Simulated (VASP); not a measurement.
# GaSb (Imm2) in VASP: single point with PBEsol

Aim: the single point of GaSb with PBEsol.

All numbers are computed with VASP 6.6.1; they aren't measurements. Logs are shortened: lines on timing, memory, paths and dates and some standing lists are left out, and cuts for length are marked.

## Step 1: The cell of the first run

The structure is orthorhombic, space group Imm2 (No. 44). The conventional cell has a = 4.278 Å, b = 4.347 Å, c = 6.050 Å, α = 90.00°, β = 90.00°, γ = 90.00°. Within 3.5 Å of Ga (site symmetry mm2) lie 4 Sb at 2.63 to 2.64 Å. Sb (site symmetry mm2) has 4 Ga at 2.63 to 2.64 Å within 3.5 Å.

## Step 2: Single point, PBEsol (strained cell)

Contents of INCAR:

```
SYSTEM = GaSb
PREC = Accurate ; ENCUT = 500
EDIFF = 1E-6 ; ISMEAR = 0
SIGMA = 0.1 ; LREAL = .False.
LASPH = .True. ; NELM = 120
ALGO = Normal ; ISIF = 2
LWAVE = .False. ; LCHARG = .False.
GGA = PS ; NBANDS = 16
GGA_COMPAT = .False.
```

Contents of KPOINTS:

```
regular mesh
0
Gamma
  10 10 10
  0 0 0
```

Contents of POSCAR:

```
GaSb
1.0
    0.0244453635      3.0495590992      3.0251137357
    3.0495590992      0.0244453635      3.0251137357
    3.0740044627      3.0740044627      0.0000000000
Ga Sb
1 1
Direct
    0.0012326035      0.0012326035     -0.0012326035
    0.2487673965      0.2487673965      0.2512326035
```

Potentials or basis: VASP PAW PBE potentials, release 64 (Ga_d, Sb).

Started as:

```console
$ cat potpaw_PBE.64/Ga_d/POTCAR potpaw_PBE.64/Sb/POTCAR > POTCAR
$ mpirun -np 1 vasp_std > vasp.out
```

OUTCAR:

```text
SYSTEM = GaSb
   PREC = Accurate
   ENCUT = 500
   EDIFF = 1E-6
   ISMEAR = 0
   LREAL = .False.
   LASPH = .True.
   NELM = 120
   ISIF = 2
   GGA = PS

 ion  position               nearest neighbor table
   1  0.001  0.001  0.999-   2 2.63   2 2.63   2 2.64   2 2.64
   2  0.249  0.249  0.251-   1 2.63   1 2.63   1 2.64   1 2.64

  LATTYP: Found a body centered orthorhombic cell.
 ALAT       =     4.2781568727
 B/A-ratio  =     1.0161616161
 C/A-ratio  =     1.4142135624

  Lattice vectors:

 A1 = (   3.0495590992,   0.0244453635,  -3.0251137357)
 A2 = (  -3.0495590992,  -0.0244453635,  -3.0251137357)
 A3 = (   0.0244453635,   3.0495590992,   3.0251137357)

Analysis of symmetry for initial positions (statically):
=====================================================================
 Subroutine PRICEL returns:
 Original cell was already a primitive cell.

 Routine SETGRP: Setting up the symmetry group for a
 body centered orthorhombic supercell.

 Subroutine GETGRP returns: Found  4 space group operations
 (whereof  4 operations were pure point group operations)
 out of a pool of  8 trial point group operations.

The static configuration has the point symmetry C_2v.

Analysis of symmetry for dynamics (positions and initial velocities):
=====================================================================
 Subroutine PRICEL returns:
 Original cell was already a primitive cell.

 Routine SETGRP: Setting up the symmetry group for a
 body centered orthorhombic supercell.

 Subroutine GETGRP returns: Found  4 space group operations
 (whereof  4 operations were pure point group operations)
 out of a pool of  8 trial point group operations.

The dynamic configuration has the point symmetry C_2v.

 Subroutine INISYM returns: Found  4 space group operations
 (whereof  4 operations are pure point group operations),
 and found     1 'primitive' translations

----------------------------------------------------------------------------------------

                                     Primitive cell

  volume of cell :      56.2624

  direct lattice vectors                    reciprocal lattice vectors
     0.024445364  3.049559099  3.025113736    -0.165283042  0.165283042  0.165283042
     3.049559099  0.024445364  3.025113736     0.165283042 -0.165283042  0.165283042
     3.074004463  3.074004463  0.000000000     0.162654286  0.162654286 -0.165283042

  length of vectors
     4.295546693  4.295546693  4.347298802     0.286278626  0.286278626  0.283251332

  position of ions in fractional coordinates (direct lattice)
     0.001232604  0.001232604  0.998767396
     0.248767396  0.248767396  0.251232604

  ion indices of the primitive-cell ions
   primitive index   ion index
                 1           1
                 2           2

----------------------------------------------------------------------------------------

 KPOINTS: regular mesh

Automatic generation of k-mesh.
 Grid dimensions read from file:
 generate k-points for:   10   10   10

 Generating k-lattice:

  Cartesian coordinates                     Fractional coordinates (reciprocal lattice)
    -0.016528304  0.016528304  0.016528304     0.100000000 -0.000000000  0.000000000
     0.016528304 -0.016528304  0.016528304    -0.000000000  0.100000000  0.000000000
     0.016265429  0.016265429 -0.016528304    -0.000000000 -0.000000000  0.100000000

  Length of vectors
     0.028627863  0.028627863  0.028325133

  Shift w.r.t. Gamma in fractional coordinates (k-lattice)
     0.000000000  0.000000000  0.000000000

 Subroutine IBZKPT returns following result:
 ===========================================

 Found    171 irreducible k-points:

 Following reciprocal coordinates:
            Coordinates               Weight
  0.000000  0.000000  0.000000      1.000000
  0.100000 -0.000000  0.000000      4.000000
  0.200000 -0.000000  0.000000      4.000000
  0.300000  0.000000  0.000000      4.000000
  0.400000  0.000000  0.000000      4.000000
  0.500000 -0.000000  0.000000      2.000000
[... 16 lines left out ...]
  0.300000  0.300000  0.000000      2.000000
  0.400000  0.300000  0.000000      4.000000
 [... further k-points ...]
   k-points           NKPTS =    171   k-points in BZ     NKDIM =    171   number of bands    NBANDS=     16
   number of dos      NEDOS =    301   number of ions     NIONS =      2
   total plane-waves  NPLWV =  32768
   dimension x,y,z NGX =    32 NGY =   32 NGZ =   32
   dimension x,y,z NGXF=    64 NGYF=   64 NGZF=   64
   ions per type =               1   1
   NGX,Y,Z   is equivalent  to a cutoff of  12.38, 12.38, 12.24 a.u.
   NGXF,Y,Z  is equivalent  to a cutoff of  24.77, 24.77, 24.47 a.u.
 SYSTEM =  GaSb
   PREC   = accura    normal or accurate (medium, high low for compatibility)
   ISTART =      0    job   : 0-new  1-cont  2-samecut
   ICHARG =      2    charge: 1-file 2-atom 10-const
   ISPIN  =      1    spin polarized calculation?
   LNONCOLLINEAR =      F non collinear calculations
   LSORBIT =      F    spin-orbit coupling
   LASPH  =      T    aspherical Exc in radial PAW
   ENCUT  =  500.0 eV  36.75 Ry    6.06 a.u.   7.83  7.83  7.93*2*pi/ulx,y,z
   NELM   =    120;   NELMIN=  2; NELMDL= -5     # of ELM steps
   EDIFF  = 0.1E-05   stopping-criterion for ELM
   LREAL  =      F    real-space projection
   EDIFFG = 0.1E-04   stopping-criterion for IOM
   NSW    =      0    number of steps for IOM
   IBRION =     -1    ionic relax: 0-MD 1-quasi-New 2-CG
   NFREE  =      0    steps in history (QN), initial steepest desc. (CG)
   ISIF   =      2    stress and relaxation
   ISYM   =      2    0-nonsym 1-usesym 2-fastsym
   POTIM  = 0.5000    time-step for ionic-motion
   TEBEG  =    0.0;   TEEND  =   0.0 temperature during run
   PSTRESS=    0.0 pullay stress
   NELECT =      18.0000    total number of electrons
   NUPDOWN=      -1.0000    fix difference up-down
   EMIN   =  10.00;   EMAX   =-10.00  energy-range for DOS
   EFERMI =   0.00;   METHOD = LEGACY
   ISMEAR =     0;   SIGMA  =   0.10  broadening in eV -4-tet -1-fermi 0-gaus
   EFERMI_NEDOS =   21; number of points for ismear=-14 and -15
   IALGO  =     38    algorithm
   IMIX   =      4    mixing-type and parameters
     AMIX     =   0.40;   BMIX     =  1.00
     AMIX_MAG =   1.60;   BMIX_MAG =  1.00
  volume/ion in A,a.u.               =      28.13       189.84
  Fermi-wavevector in a.u.,A,eV,Ry     =   1.119678  2.115884 17.057327  1.253678
  Thomas-Fermi vector in A             =   2.256319
   LORBIT       =      0    0 simple, 1 ext, 2 COOP (PROOUT), +10 PAW based schemes
   GGA     = PS    functional components
   LHFCALC =     F    Hartree Fock is set to
   AEXX    =    0.0000 exact exchange contribution
   IVDW    =     0    specifies the selected vdW correction
   LEPSILON=     F    determine dielectric tensor
   LRPA    =     F    only Hartree local field effects (RPA)
 non-spin polarized calculation
 Gauss-broadening in eV      SIGMA  =   0.10
  energy-cutoff  :      500.00
  volume of cell :       56.26
 maximum number of plane-waves:      1444
   NGX = 15   NGY = 15   NGZ = 15

 number of electron      17.9999989 magnetization

 Free energy of the ion-electron system (eV)
  ---------------------------------------------------
  ext. energy  EPLUGINS =         0.00000000
  ---------------------------------------------------
  free energy    TOTEN  =        -8.14903159 eV

  energy without entropy =       -8.14890156  energy(sigma->0) =       -8.14896657

 E-fermi :   5.0089     XC(G=0):  -9.3428

 val. band max:        4.9601556036   @ k =   0.0000   0.0000   0.0000
 cond. band min:       5.0341382635   @ k =   0.0000   0.0000   0.0000
 fundamental gap:      0.0739826599
 Fermi energy:         5.0089225085

 k-point     1 :       0.0000    0.0000    0.0000
  band No.  band energies     occupation
      1     -10.1234      2.00000
      2     -10.1232      2.00000
      3     -10.1223      2.00000
      4     -10.0704      2.00000
      5     -10.0694      2.00000
      6      -6.7165      2.00000
[... 8 lines left out ...]
     15      13.4789      0.00000
     16      13.6094      0.00000

 k-point     2 :       0.1000   -0.0000    0.0000
  band No.  band energies     occupation
      1     -10.1261      2.00000
      2     -10.1221      2.00000
      3     -10.1212      2.00000
      4     -10.0705      2.00000
      5     -10.0696      2.00000
      6      -6.6097      2.00000
[... 8 lines left out ...]
     15      12.7661      0.00000
     16      12.9066      0.00000

 k-point     3 :       0.2000   -0.0000    0.0000
  band No.  band energies     occupation
      1     -10.1342      2.00000
      2     -10.1188      2.00000
      3     -10.1181      2.00000
      4     -10.0707      2.00000
      5     -10.0699      2.00000
      6      -6.2984      2.00000
[... 8 lines left out ...]
     15      12.3167      0.00000
     16      12.4681      0.00000

 k-point     4 :       0.3000    0.0000    0.0000
  band No.  band energies     occupation
      1     -10.1440      2.00000
      2     -10.1151      2.00000
      3     -10.1146      2.00000
      4     -10.0705      2.00000
      5     -10.0699      2.00000
      6      -5.8196      2.00000
[... 8 lines left out ...]
     15      12.6433      0.00000
     16      12.7985      0.00000

 k-point     5 :       0.4000    0.0000    0.0000
  band No.  band energies     occupation
      1     -10.1519      2.00000
      2     -10.1125      2.00000
      3     -10.1121      2.00000
      4     -10.0699      2.00000
      5     -10.0695      2.00000
      6      -5.2861      2.00000
[... 8 lines left out ...]
     15      13.6939      0.00000
     16      13.8486      0.00000

 k-point     6 :       0.5000   -0.0000    0.0000
  band No.  band energies     occupation
      1     -10.1548      2.00000
      2     -10.1116      2.00000
      3     -10.1113      2.00000
      4     -10.0696      2.00000
      5     -10.0692      2.00000
      6      -5.0100      2.00000
[... 8 lines left out ...]
     15      14.7822      0.00000
     16      14.9408      0.00000

 k-point     7 :       0.1000    0.1000    0.0000
  band No.  band energies     occupation
      1     -10.1277      2.00000
      2     -10.1209      2.00000
      3     -10.1208      2.00000
      4     -10.0713      2.00000
      5     -10.0690      2.00000
      6      -6.5746      2.00000
[... 8 lines left out ...]
     15      12.0927      0.00000
     16      13.6096      0.00000

 k-point     8 :       0.2000    0.1000    0.0000
  band No.  band energies     occupation
      1     -10.1346      2.00000
      2     -10.1181      2.00000
      3     -10.1176      2.00000
      4     -10.0723      2.00000
      5     -10.0687      2.00000
      6      -6.3311      2.00000
[... 8 lines left out ...]
     15      12.3561      0.00000
     16      13.2429      0.00000

 k-point     9 :       0.3000    0.1000    0.0000
  band No.  band energies     occupation
      1     -10.1434      2.00000
      2     -10.1149      2.00000
      3     -10.1138      2.00000
      4     -10.0727      2.00000
      5     -10.0686      2.00000
      6      -5.9042      2.00000
[... 8 lines left out ...]
     15      12.8146      0.00000
     16      13.3372      0.00000
[... 172 lines left out ...]
 k-point    19 :       0.5000    0.2000    0.0000
  band No.  band energies     occupation
      1     -10.1589      2.00000
      2     -10.1082      2.00000
      3     -10.1058      2.00000
      4     -10.0745      2.00000
      5     -10.0682      2.00000
      6      -4.8167      2.00000
[... 8 lines left out ...]
     15      14.8766      0.00000
     16      14.8767      0.00000

 k-point    20 :      -0.4000    0.2000    0.0000
  band No.  band energies     occupation
      1     -10.1586      2.00000
      2     -10.1085      2.00000
      3     -10.1067      2.00000
      4     -10.0724      2.00000
      5     -10.0697      2.00000
      6      -4.7310      2.00000
[... 8 lines left out ...]
     15      13.2855      0.00000
     16      14.4775      0.00000

 k-point    21 :      -0.3000    0.2000    0.0000
  band No.  band energies     occupation
      1     -10.1545      2.00000
      2     -10.1095      2.00000
      3     -10.1094      2.00000
      4     -10.0712      2.00000
      5     -10.0708      2.00000
      6      -5.1310      2.00000
[... 8 lines left out ...]
     15      13.4723      0.00000
     16      15.0700      0.00000

 k-point    22 :      -0.2000    0.2000    0.0000
  band No.  band energies     occupation
      1     -10.1478      2.00000
      2     -10.1135      2.00000
      3     -10.1113      2.00000
      4     -10.0717      2.00000
      5     -10.0699      2.00000
      6      -5.6482      2.00000
[... 8 lines left out ...]
     15      13.8219      0.00000
     16      14.3823      0.00000

 k-point    23 :       0.3000    0.3000    0.0000
  band No.  band energies     occupation
      1     -10.1564      2.00000
      2     -10.1063      2.00000
      3     -10.1058      2.00000
      4     -10.0786      2.00000
      5     -10.0664      2.00000
      6      -5.4952      2.00000
[... 8 lines left out ...]
     15      14.6576      0.00000
     16      14.9547      0.00000

 k-point    24 :       0.4000    0.3000    0.0000
  band No.  band energies     occupation
      1     -10.1621      2.00000
      2     -10.1037      2.00000
      3     -10.1024      2.00000
      4     -10.0798      2.00000
      5     -10.0661      2.00000
      6      -5.0505      2.00000
[... 8 lines left out ...]
     15      15.2605      0.00000
     16      15.4175      0.00000

 [... further k-points ...]

------------------------ aborting loop because EDIFF is reached ----------------------------------------

  FORCE on cell =-STRESS in cart. coord.  units (eV):
  Direction    XX          YY          ZZ          XY          YZ          ZX
  --------------------------------------------------------------------------------------
  -------------------------------------------------------------------------------------
  Total        0.2558735      0.2558735      0.3749180     -0.2230428      0.0000000      0.0000000
  in kB        7.2864832      7.2864832     10.6765010     -6.3515679      0.0000000      0.0000000
  external PRESSURE =       8.4164892 kB  Pullay stress =       0.0000000 kB

 VOLUME and BASIS-vectors are now :
 -----------------------------------------------------------------------------
  energy-cutoff  :      500.00
  volume of cell :       56.26
      direct lattice vectors                 reciprocal lattice vectors
     0.024445364  3.049559099  3.025113736    -0.165283042  0.165283042  0.165283042
     3.049559099  0.024445364  3.025113736     0.165283042 -0.165283042  0.165283042
     3.074004463  3.074004463  0.000000000     0.162654286  0.162654286 -0.165283042

 POSITION                                       TOTAL-FORCE (eV/Angst)
 -----------------------------------------------------------------------------------
      3.07400      3.07400      0.00746        -0.000000     -0.000000      0.000058
      1.53700      1.53700      1.50510         0.000000      0.000000     -0.000058
 -----------------------------------------------------------------------------------
    total drift:                                0.000001      0.000001      0.001284

  FREE ENERGIE OF THE ION-ELECTRON SYSTEM (eV)
  ---------------------------------------------------
  free  energy   TOTEN  =        -8.1490315912 eV

  energy  without entropy=       -8.1489015570  energy(sigma->0) =       -8.14896657
```

It took 3 min on 1 thread of Intel Xeon 8481C, shared host; peak memory 0.29 GiB.

Results:

- Free energy: -8.1490 eV
- Pressure: 0.8 GPa
- Band gap on the k mesh: 0.07 eV

Levels at points of the mesh, in eV from the valence-band top:
```tsv
k point	band 7	band 8	band 9	band 10	band 11	band 12
(0.00, 0.00, 0.00)	-0.13	-0.04	0.00	0.07	2.64	2.69
(0.50, 0.00, 0.00)	-6.52	-1.33	-1.22	0.26	3.59	3.68
(0.50, 0.50, 0.00)	-6.94	-2.82	-2.64	0.69	1.08	8.69
(0.00, 0.00, 0.50)	-6.55	-1.20	-1.19	0.41	3.69	3.70
(0.50, 0.00, 0.50)	-6.98	-2.69	-2.68	0.79	1.09	8.70
```

Caveat: the cell differs from its parent crystal (strained cell); semilocal functionals underestimate gaps, and a narrow one can read as zero; the PAW data sets were made with another functional, which shifts forces and pressure a little; spin-orbit coupling is left out, which moves the levels of the heavy elements.
